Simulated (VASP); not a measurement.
Here is a VASP 6.6.1 calculation.

INCAR

```
PREC = Accurate ; ENCUT = 520
EDIFF = 1E-6 ; ISMEAR = 0
SIGMA = 0.1 ; LREAL = False
LASPH = True ; NELM = 80
ALGO = Normal ; ISIF = 2
LWAVE = False ; LCHARG = False
GGA = PE ; NBANDS = 40
```

File KPOINTS:

```
regular mesh
0
Gamma
  10 10 4
```

POSCAR

```
LiTa3O4
1.0
    2.8751621639      0.0028579492     -0.0054005187
   -0.0853199375      2.9222425616      0.0047131864
   -0.3782945896     -0.4999809551     10.8521738023
Li Ta O
1 3 4
Direct
    0.7950392501      0.9809309545      0.8597547464
    0.6342748861      0.0582844631      0.3840727246
    0.3435252218      0.4395752243      0.5978909321
    0.0871184225      0.5129526261      0.0863043830
    0.8575197893      0.9550500639      0.6835700198
    0.5952196005      0.0221037092      0.1435243223
    0.5648999013      0.4890164640      0.9487797872
    0.1224029287      0.5420864947      0.2961030147
```

Potentials or basis: VASP PAW PBE potentials, release 64 (Li_sv, Ta_pv, O).

Command:

```sh
$ cat potpaw_PBE.64/Li_sv/POTCAR potpaw_PBE.64/Ta_pv/POTCAR potpaw_PBE.64/O/POTCAR > POTCAR
$ mpirun -np 1 vasp_std > vasp.out
```

Problem. Predict the largest force.

Solution. 0.060 eV/Å.

Problem. Predict the band gap on the k mesh.

Solution. Zero (bands 30 and 31 overlap by 0.45 eV).

Forces in eV/Å, atoms in the order of the input:
```
Li   0.011  0.001 -0.009
Ta  -0.006  0.006  0.029
Ta   0.006 -0.005 -0.027
Ta   0.000  0.000  0.027
O    0.000  0.001  0.011
O    0.000  0.001  0.034
O   -0.014  0.000 -0.058
O    0.003 -0.003 -0.006
```

Caveat: spin-orbit coupling is left out, which moves the levels of the heavy elements.

Cost: the PBE single point behind this (8 atoms in its input) took 6 min of wall time on one MPI rank of AMD EPYC 9R45 (Zen 5). The host was shared, so the time is rough.
